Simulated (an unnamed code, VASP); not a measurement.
**MgSe: VASP beside the unnamed code**

INCAR

```
PREC     = Accurate       # precision mode
ENCUT    = 600            # plane-wave cutoff, eV
EDIFF    = 1E-6           # SCF threshold, eV
ISMEAR   = -1             # smearing method
SIGMA    = 0.01           # smearing width, eV
LREAL    = False          # projectors in reciprocal space
LASPH    = True           # aspherical terms in the spheres
NELM     = 200            # most SCF steps
ALGO     = Normal         # electronic algorithm
ISIF     = 2              # what is computed and relaxed
LWAVE    = False          # write WAVECAR
LCHARG   = True           # write CHGCAR
LNONCOLLINEAR= True           # non-collinear magnetism
MAGMOM   = 0 0 0 0 0 0    # initial moments
LORBIT   = 11             # projections on sites
LSORBIT  = True           # spin-orbit coupling
GGA_COMPAT= False        
LORBMOM  = True         
GGA      = PE             # functional
LVHAR    = True         
NBANDS   = 20             # bands
```

KPOINTS

```
Automatic mesh
0
Gamma
  10 10 10
```

File POSCAR:

```
MgSe
1.0
    0.0000000000      2.7337235204      2.7337235204
    2.7337235204      0.0000000000      2.7337235204
    2.7337235204      2.7337235204      0.0000000000
Mg Se
1 1
Direct
    0.0000000000      0.0000000000      0.0000000000
    0.5000000000      0.5000000000      0.5000000000
```

Input for the unnamed code:

```yaml
crystal:
  lattice:
    - [0.0, 2.7337235204, 2.7337235204]
    - [2.7337235204, 0.0, 2.7337235204]
    - [2.7337235204, 2.7337235204, 0.0]
  atoms:
    - { symbol: Mg, position: [0.0, 0.0, 0.0] }
    - { symbol: Se, position: [0.5, 0.5, 0.5] }
kpoints:
  mp_grid: { grid: [10, 10, 10] }
  band_path:
    path:
      - [0.0, 0.0, 0.0]
      - [0.5, 0.0, 0.5]
      - [0.625, 0.25, 0.625]
      - [0.375, 0.375, 0.75]
      - [0.0, 0.0, 0.0]
      - [0.5, 0.5, 0.5]
      - [0.5, 0.25, 0.75]
      - [0.5, 0.0, 0.5]
    npoints: 5
scf:
  occupations: { method: fermi_dirac, width: 0.01 }
hamiltonian:
  xc: pbe
  pseudopotentials: { kind: all_electron, lapw: { basis_error: 0.001 } }
output:
  forces: true
  stress: true
  eigenvalues: true
magnetization:
  noncollinear: true
  spin_orbit: true
```

Alike in both runs: task single point; functional PBE; k mesh 10 × 10 × 10; occupations fermi-dirac, width 0.01 eV; non-collinear spin, spin-orbit coupling.

|  | VASP | unnamed code |
| --- | --- | --- |
| version | VASP 6.6.1 | unnamed code |
| potentials or method | VASP PAW PBE potentials, release 64 (Mg, Se), cutoff 600 eV | all-electron LAPW |

VASP gave:

- pressure (GPa): 1.3

What did the unnamed code give for the same quantities?

Pressure (GPa): 1.4.

The unnamed code ran all-electron here, and VASP with PAW potentials.
